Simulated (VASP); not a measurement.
MgAl2Si2, 5 atoms in the cell. Symmetry: P-3m1, No. 164, trigonal system. Conventional cell: a = 4.083 Å, b = 4.083 Å, c = 6.679 Å, α = 90.00°, β = 90.00°, γ = 120.00°. Within 3.8 Å of Mg (site symmetry -3m) lie 6 Si at 2.86 Å and 6 Al at 3.39 Å. Within 3.4 Å of Al (site symmetry 3m) lie 4 Si at 2.49 to 2.61 Å and 3 Al at 2.97 Å and 3 Mg at 3.39 Å. Within 3.3 Å of Si (site symmetry 3m) lie 4 Al at 2.49 to 2.61 Å and 3 Mg at 2.86 Å. 

* Program: VASP 6.6.1
* Task: single point
* Functional: PBEsol
* Potentials or basis: VASP PAW PBE potentials, release 64 (Mg, Al, Si)
* Cutoff: 600 eV
* k mesh: 6 × 6 × 3
* Occupations: methfessel-paxton, width 0.1 eV
* Spin: no spin polarisation
* Dipole correction: no
* Further INCAR settings: ALGO = Normal; EDIFF = 1e-06; NBANDS = 16

Potentials or basis: VASP PAW PBE potentials, release 64 (Mg, Al, Si).

Launch:

```console
$ cat potpaw_PBE.64/Mg/POTCAR potpaw_PBE.64/Al/POTCAR potpaw_PBE.64/Si/POTCAR > POTCAR
$ mpirun -np 1 vasp_std > vasp.out
```

Hardware: 1 thread of Intel Xeon 8259CL, on a shared host.

Problem. How long does it take, and how much memory?

Solution. Run time: 49 s on 1 thread of Intel Xeon 8259CL (shared host), peak memory 0.25 GiB. Counts: scf iterations 12, k points 17.
